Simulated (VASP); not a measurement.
Here is a VASP 6.6.1 calculation.

File INCAR:

```
  ALGO = Normal
  EDIFF = 1E-6
  ENCUT = 600
  GGA = PE
  GGA_COMPAT = False
  ISIF = 2
  ISMEAR = 0
  LASPH = True
  LCHARG = True
  LELF = True
  LREAL = False
  LVHAR = True
  LWAVE = False
  NBANDS = 36
  NELM = 120
  PREC = Accurate
  SIGMA = 0.2
```

Contents of KPOINTS:

```
k-points
0
Gamma
  5 5 2
```

File POSCAR:

```
Sn3F2
1.0
    3.7161413610      0.0000000000      0.0000000000
   -1.8580706805      3.2182728226      0.0000000000
    0.0000000000      0.0000000000     10.5693553492
Sn F
3 2
Direct
    0.0000000000      0.0000000000      0.0000000000
    0.3333333333      0.6666666667      0.6109198051
    0.6666666667      0.3333333333      0.3890801949
    0.6666666667      0.3333333333      0.8956444355
    0.3333333333      0.6666666667      0.1043555645
```

Potentials or basis: VASP PAW PBE potentials, release 64 (Sn_d, F).

Run with:

```sh
$ cat potpaw_PBE.64/Sn_d/POTCAR potpaw_PBE.64/F/POTCAR > POTCAR
$ mpirun -np 1 vasp_std > vasp.out
```

(1) What does it give for the largest force?

(2) Estimate the pressure.

(3) Predict the band gap on the k mesh.

Results:

(1) 0.018 eV/Å.

(2) 0.2 GPa.

(3) zero (bands 28 and 29 overlap by 1.87 eV).

Caveat: the k points lie up to 0.39 Å⁻¹ apart, too coarse for converged energies and pressures of a metal; spin-orbit coupling is left out, which moves the levels of the heavy elements.

Time and hardware: the PBE single point behind this (5 atoms in its input) took 93 s on one MPI rank of Intel Xeon 8481C. The host was shared with other jobs.
